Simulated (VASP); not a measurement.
Crystal: Si3N4.

```
Si N
1.0
     7.61700    0.00000    0.00000
    -3.80850    6.59652    0.00000
     0.00000    0.00000    2.91340
Si N
6 8
Direct
  0.17840 0.77490 0.25000
  0.40350 0.17840 0.75000
  0.22510 0.40350 0.25000
  0.82160 0.22510 0.75000
  0.59650 0.82160 0.25000
  0.77490 0.59650 0.75000
  0.33333 0.66667 0.25000
  0.66667 0.33333 0.75000
  0.33590 0.03280 0.25000
  0.30310 0.33590 0.75000
  0.96720 0.30310 0.25000
  0.66410 0.96720 0.75000
  0.69690 0.66410 0.25000
  0.03280 0.69690 0.75000
```

```yaml
Program: VASP 6.6.1
Task: relaxation of the atoms
Functional: PBE
Potentials_or_basis: VASP PAW PBE potentials, release 64 (Si, N)
Cutoff: 520 eV
k_mesh: 4 × 4 × 9
Occupations: fermi-dirac, width 0.01 eV
Spin: no spin polarisation
```

At the start: pressure 4.1 GPa; volume 10.46 Å³/atom.

Task: How do energy, volume and symmetry change on relaxing?

Result: Over 9 steps the energy falls by 12.4 meV/atom at a fixed cell; space group P6_3/m (No. 176, to 0.1 Å) before and after.

Step by step:
| step | energy change (eV) | largest force (eV/Å) | pressure (GPa) |
| --- | --- | --- | --- |
| 1 | 0.0000 | 1.1744 | 4.13 |
| 2 | 0.0287 | 1.6063 | 4.67 |
| 3 | -0.1307 | 0.3115 | 4.18 |
| 4 | -0.1581 | 0.1565 | 4.10 |
| 5 | -0.1673 | 0.0649 | 4.03 |
| 6 | -0.1692 | 0.0570 | 3.98 |
| 7 | -0.1720 | 0.0922 | 3.82 |
| 8 | -0.1729 | 0.0335 | 3.79 |
| 9 | -0.1731 | 0.0167 | 3.76 |

Final structure:
```
Si N
1.0
     7.61700    0.00000    0.00000
    -3.80850    6.59652    0.00000
     0.00000    0.00000    2.91340
Si N
6 8
Direct
  0.17430 0.76828 0.25000
  0.40603 0.17430 0.75000
  0.23172 0.40603 0.25000
  0.82570 0.23172 0.75000
  0.59397 0.82570 0.25000
  0.76828 0.59397 0.75000
  0.33333 0.66667 0.25000
  0.66667 0.33333 0.75000
  0.32984 0.03032 0.25000
  0.29952 0.32984 0.75000
  0.96968 0.29952 0.25000
  0.67016 0.96968 0.75000
  0.70048 0.67016 0.25000
  0.03032 0.70048 0.75000
```

Time and hardware: the PBE relaxation behind this (14 atoms in its input) took 22 min (wall time) on one MPI rank of Intel Xeon 8481C. Launch command: `mpirun -np 1 vasp_std > vasp.out`. The host was shared with other jobs.
